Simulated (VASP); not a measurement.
A run of VASP 6.6.1:

POSCAR

```
AlBP2
1.0
    3.4921110844      0.0000000000      0.0000000000
    0.0000000000      3.4921110844      0.0000000000
    0.0000000000      0.0000000000      5.2135754160
B P Al
1 2 1
Direct
    0.0000000000      0.0000000000      0.0000000000
    0.0000000000      0.5000000000      0.2091361154
    0.5000000000      0.0000000000      0.7908638846
    0.5000000000      0.5000000000      0.5000000000
```

File INCAR.step1:

```
SYSTEM = AlBP2
ALGO     = Normal         ! electronic algorithm
EDIFF    = 1E-8           ! SCF threshold, eV
ENCUT    = 500            ! plane-wave cutoff, eV
GGA      = PE             ! functional
ISMEAR   = 0              ! smearing method
LASPH    = .TRUE.         ! aspherical terms in the spheres
LCHARG   = .FALSE.        ! write CHGCAR
LREAL    = .FALSE.        ! projectors in reciprocal space
LWAVE    = .TRUE.         ! write WAVECAR
NELM     = 60             ! most SCF steps
PREC     = Accurate       ! precision mode
SIGMA    = 0.01           ! smearing width, eV
```

Contents of INCAR.step2:

```
SYSTEM = AlBP2
ALGO     = Exact          ! electronic algorithm
EDIFF    = 1E-8           ! SCF threshold, eV
ENCUT    = 500            ! plane-wave cutoff, eV
GGA      = PE             ! functional
ISMEAR   = 0              ! smearing method
ISTART   = 1            
LASPH    = .TRUE.         ! aspherical terms in the spheres
LCHARG   = .FALSE.        ! write CHGCAR
LOPTICS  = .TRUE.         ! frequency-dependent dielectric function
LREAL    = .FALSE.        ! projectors in reciprocal space
LWAVE    = .TRUE.         ! write WAVECAR
NBANDS   = 92             ! bands
NELM     = 1              ! most SCF steps
PREC     = Accurate       ! precision mode
SIGMA    = 0.01           ! smearing width, eV
```

The input INCAR.step3:

```
SYSTEM = AlBP2
ALGO     = EVGW0          ! electronic algorithm
EDIFF    = 1E-8           ! SCF threshold, eV
ENCUT    = 500            ! plane-wave cutoff, eV
ENCUTGW  = 150.0          ! cutoff of the response function
GGA      = PE             ! functional
ISMEAR   = 0              ! smearing method
ISTART   = 1            
LASPH    = .TRUE.         ! aspherical terms in the spheres
LCHARG   = .FALSE.        ! write CHGCAR
LREAL    = .FALSE.        ! projectors in reciprocal space
LWAVE    = .FALSE.        ! write WAVECAR
NBANDS   = 92             ! bands
NBANDSGW = 16           
NELMGW   = 1            
NOMEGA   = 96             ! frequency points
OMEGAMAX = 20           
PREC     = Accurate       ! precision mode
PRECFOCK = Fast         
SIGMA    = 0.01           ! smearing width, eV
```

KPOINTS

```
k-points
0
G
  4 4 4
  0 0 0
```

Potentials or basis: VASP PAW PBE potentials, release 64 (B_GW, P_GW, Al_GW).

Launch:

```console
$ cat potpaw_PBE.64/B_GW/POTCAR potpaw_PBE.64/P_GW/POTCAR potpaw_PBE.64/Al_GW/POTCAR > POTCAR
$ cp INCAR.step1 INCAR
$ mpirun -np 1 vasp_std > vasp.out
$ cp INCAR.step2 INCAR
$ mpirun -np 1 vasp_std > vasp.out
$ cp INCAR.step3 INCAR
$ mpirun -np 1 vasp_std > vasp.out
```

Hardware: 1 thread of Intel(R) Xeon(R) 6975P-C (Granite Rapids), with other jobs on the host.

Problem. Estimate the wall time of this run.

Solution. Run time: 4.4 min on 1 thread of Intel(R) Xeon(R) 6975P-C (Granite Rapids), with other jobs on the host, peak memory 1.2 GiB. Counts: k points 18.
